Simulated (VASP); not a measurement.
# Si in VASP: relaxation of the atoms with LDA

Aim: the relaxation of the atoms of Si with LDA.

Everything below comes from runs of VASP 6.6.1. Logs are shortened: lines on timing, memory, paths and dates and some standing lists are left out, and cuts for length are marked.

### Step 1. The cell of the first run

The cell holds a slab with vacuum, 8 atoms: a = 3.820 Å, b = 3.820 Å, c = 25.136 Å, α = 90.00°, β = 90.00°, γ = 120.00°.

### Step 2. Relaxation of the atoms, LDA

INCAR reads:

```
SYSTEM = Si
PREC = Accurate
ENCUT = 520
EDIFF = 1E-6
ISMEAR = 0
SIGMA = 0.05
LREAL = .False.
LASPH = .True.
NELM = 100
ALGO = Normal
ISIF = 2
LWAVE = .False.
LCHARG = .False.
LDIPOL = .True.
IDIPOL = 3
DIPOL = 0.5 0.5 0.500
IBRION = 2
NSW = 80
EDIFFG = -0.02
```

KPOINTS reads:

```
Automatic mesh
0
Gamma
  9 9 1
  0 0 0
```

POSCAR reads:

```
Si
1.0
    3.8197500130      0.0000000000      0.0000000000
   -1.9098750065      3.3080005473      0.0000000000
    0.0000000000      0.0000000000     25.1361416831
Si
8
Direct
    0.3333333333      0.6666666667      0.2983751482
    0.0000000000      0.0000000000      0.3293943562
    0.0000000000      0.0000000000      0.4224519801
    0.6666666667      0.3333333333      0.4534711880
    0.6666666667      0.3333333333      0.5465288120
    0.3333333333      0.6666666667      0.5775480199
    0.3333333333      0.6666666667      0.6706056438
    0.0000000000      0.0000000000      0.7016248518
```

Potentials or basis: VASP PAW LDA potentials, release 64 (Si).

On the command line:

```bash
cat potpaw_LDA.64/Si/POTCAR > POTCAR
mpirun -np 1 vasp_std > vasp.out
```

OUTCAR:

```text
SYSTEM = Si
   PREC = Accurate
   ENCUT = 520
   EDIFF = 1E-6
   ISMEAR = 0
   LREAL = .False.
   LASPH = .True.
   NELM = 100
   ISIF = 2
   IBRION = 2
   NSW = 80
   EDIFFG = -0.02

 ion  position               nearest neighbor table
   1  0.333  0.667  0.298-   2 2.34   2 2.34   2 2.34
   2  0.000  0.000  0.329-   3 2.34   1 2.34   1 2.34   1 2.34
   3  0.000  0.000  0.422-   4 2.34   4 2.34   4 2.34   2 2.34
   4  0.667  0.333  0.453-   3 2.34   3 2.34   3 2.34   5 2.34
   5  0.667  0.333  0.547-   6 2.34   6 2.34   6 2.34   4 2.34
   6  0.333  0.667  0.578-   5 2.34   5 2.34   5 2.34   7 2.34
   7  0.333  0.667  0.671-   6 2.34   8 2.34   8 2.34   8 2.34
   8  0.000  0.000  0.702-   7 2.34   7 2.34   7 2.34

  LATTYP: Found a hexagonal cell.
 ALAT       =     3.8197500130
 C/A-ratio  =     6.5805724452

  Lattice vectors:

 A1 = (   3.8197500130,   0.0000000000,   0.0000000000)
 A2 = (  -1.9098750065,   3.3080005473,   0.0000000000)
 A3 = (   0.0000000000,   0.0000000000,  25.1361416831)

Analysis of symmetry for initial positions (statically):
=====================================================================
 Subroutine PRICEL returns:
 Original cell was already a primitive cell.

 Routine SETGRP: Setting up the symmetry group for a
 hexagonal supercell.

 Subroutine GETGRP returns: Found 12 space group operations
 (whereof  6 operations were pure point group operations)
 out of a pool of 24 trial point group operations.

The static configuration has the point symmetry C_3v.
 The point group associated with its full space group is D_3d.

Analysis of symmetry for dynamics (positions and initial velocities):
=====================================================================
 Subroutine PRICEL returns:
 Original cell was already a primitive cell.

 Routine SETGRP: Setting up the symmetry group for a
 hexagonal supercell.

 Subroutine GETGRP returns: Found 12 space group operations
 (whereof  6 operations were pure point group operations)
 out of a pool of 24 trial point group operations.

The dynamic configuration has the point symmetry C_3v.
 The point group associated with its full space group is D_3d.

[... 118 lines left out ...]
  volume/ion in A,a.u.               =      39.70       267.92
  Fermi-wavevector in a.u.,A,eV,Ry     =   0.761772  1.439541  7.895418  0.580297
  Thomas-Fermi vector in A             =   1.861086
   LORBIT       =      0    0 simple, 1 ext, 2 COOP (PROOUT), +10 PAW based schemes
   GGA     = CA    functional components
   LHFCALC =     F    Hartree Fock is set to
   AEXX    =    0.0000 exact exchange contribution
   IVDW    =     0    specifies the selected vdW correction
   LEPSILON=     F    determine dielectric tensor
   LRPA    =     F    only Hartree local field effects (RPA)
 conjugate gradient relaxation of ions
 non-spin polarized calculation
 Gauss-broadening in eV      SIGMA  =   0.05
  energy-cutoff  :      520.00
  volume of cell :      317.61
 maximum number of plane-waves:      8583
   NGX = 15   NGY = 15   NGZ = 93

--------------------------------------- Ionic step        1  -------------------------------------------

 number of electron      32.0000000 magnetization

 Free energy of the ion-electron system (eV)
  ---------------------------------------------------
  ext. energy  EPLUGINS =         0.00000000
  ---------------------------------------------------
  free energy    TOTEN  =       -44.83881425 eV

  energy without entropy =      -44.82332954  energy(sigma->0) =      -44.83107190

------------------------ aborting loop because EDIFF is reached ----------------------------------------

  FORCE on cell =-STRESS in cart. coord.  units (eV):
  Direction    XX          YY          ZZ          XY          YZ          ZX
  --------------------------------------------------------------------------------------
  -------------------------------------------------------------------------------------
  Total       -0.9344973     -0.9344973     -0.1321120      0.0000000     -0.0000000      0.0000000
  in kB       -4.7139994     -4.7139994     -0.6664288      0.0000000     -0.0000000      0.0000000
  external PRESSURE =      -3.3648092 kB  Pullay stress =       0.0000000 kB
[... 107 lines left out ...]
  FREE ENERGIE OF THE ION-ELECTRON SYSTEM (eV)
  ---------------------------------------------------
  free  energy   TOTEN  =       -44.9046378582 eV

  energy  without entropy=      -44.8896816634  energy(sigma->0) =      -44.89715976

[... ionic steps 4 to 8 ...]

--------------------------------------- Ionic step        9  -------------------------------------------

 number of electron      32.0000000 magnetization

------------------------ aborting loop because EDIFF is reached ----------------------------------------
[... 79 lines left out ...]
--------------------------------------- Ionic step       11  -------------------------------------------

 number of electron      32.0000000 magnetization

 dipolmoment           0.000000      0.000000     -0.000000 electrons x Angstroem

 Free energy of the ion-electron system (eV)
  ---------------------------------------------------
  ext. energy  EPLUGINS =         0.00000000
  ---------------------------------------------------
  free energy    TOTEN  =       -44.92308421 eV

  energy without entropy =      -44.90629061  energy(sigma->0) =      -44.91468741

 E-fermi :   0.5237     XC(G=0):  -5.3596

 val. band max:        0.5227598828   @ k =   0.4444   0.0000   0.0000
 cond. band min:       0.5471072040   @ k =   0.4444   0.1111   0.0000
 fundamental gap:      0.0243473211
 Fermi energy:         0.5236739244

 k-point     1 :       0.0000    0.0000    0.0000
  band No.  band energies     occupation
      1     -11.5221      2.00000
      2     -11.0433      2.00000
      3     -10.3069      2.00000
      4      -9.5616      2.00000
      5      -5.8390      2.00000
      6      -4.1632      2.00000
[... 277 lines left out ...]
     20       3.0674      0.00000
     21       4.1226      0.00000

------------------------ aborting loop because EDIFF is reached ----------------------------------------

 vacuum level on the upper side and lower side of the slab       (xc-potential included)        -0.007        -0.007

  FORCE on cell =-STRESS in cart. coord.  units (eV):
  Direction    XX          YY          ZZ          XY          YZ          ZX
  --------------------------------------------------------------------------------------
  -------------------------------------------------------------------------------------
  Total        0.7388731      0.7388731     -0.0825438     -0.0000000      0.0000000      0.0000000
  in kB        3.7271882      3.7271882     -0.4163860     -0.0000000      0.0000000      0.0000000
  external PRESSURE =       2.3459968 kB  Pullay stress =       0.0000000 kB
[... 23 lines left out ...]
  FREE ENERGIE OF THE ION-ELECTRON SYSTEM (eV)
  ---------------------------------------------------
  free  energy   TOTEN  =       -44.9230842080 eV

  energy  without entropy=      -44.9062906116  energy(sigma->0) =      -44.91468741

 reached required accuracy - stopping structural energy minimisation

 vacuum level on the upper side and lower side of the slab         5.383         5.383
```

Run time: 14 min. Hardware: 1 thread of Intel Xeon (Emerald Rapids), shared host; peak memory 0.31 GiB.

What came out:

* Free energy: -44.9231 eV
* Energy gained by relaxing: 10.5 meV/atom
* Ionic steps: 11
* Largest force after relaxing: 0.019 eV/Å
* Band gap on the k mesh: zero (bands 16 and 17 overlap by 0.31 eV)

Forces on the atoms (eV/Å):
```
Si   0.000  0.000  0.004
Si   0.000  0.000  0.010
Si   0.000  0.000 -0.019
Si   0.000  0.000  0.003
Si   0.000  0.000 -0.003
Si   0.000  0.000  0.019
Si   0.000  0.000 -0.010
Si   0.000  0.000 -0.004
```

Step by step:
```tsv
step	energy change (eV)	largest force (eV/Å)	pressure (GPa)
1	0.0000	0.7418	-0.34
2	-0.0605	0.3011	-0.23
3	-0.0658	0.2493	-0.18
4	-0.0659	0.2621	-0.18
5	-0.0749	0.1309	-0.13
6	-0.0783	0.1372	-0.07
7	-0.0804	0.0413	-0.03
8	-0.0805	0.0417	-0.02
9	-0.0812	0.0359	0.00
10	-0.0829	0.0254	0.08
11	-0.0843	0.0186	0.23
```

Final structure:
```cif
data_structure
_symmetry_space_group_name_H-M 'P 1'
_symmetry_Int_Tables_number 1
_cell_length_a 3.8198
_cell_length_b 3.8198
_cell_length_c 25.1361
_cell_angle_alpha 90.000
_cell_angle_beta 90.000
_cell_angle_gamma 120.000
_cell_volume 317.61
loop_
_atom_site_label
_atom_site_type_symbol
_atom_site_fract_x
_atom_site_fract_y
_atom_site_fract_z
_atom_site_occupancy
Si1 Si 0.33333 0.66667 0.30303 1
Si2 Si 0.00000 0.00000 0.32855 1
Si3 Si 0.00000 0.00000 0.42294 1
Si4 Si 0.66667 0.33333 0.45328 1
Si5 Si 0.66667 0.33333 0.54672 1
Si6 Si 0.33333 0.66667 0.57706 1
Si7 Si 0.33333 0.66667 0.67145 1
Si8 Si 0.00000 0.00000 0.69697 1
```

The gap in the log of VASP goes by the Fermi energy; the results here count the filled bands.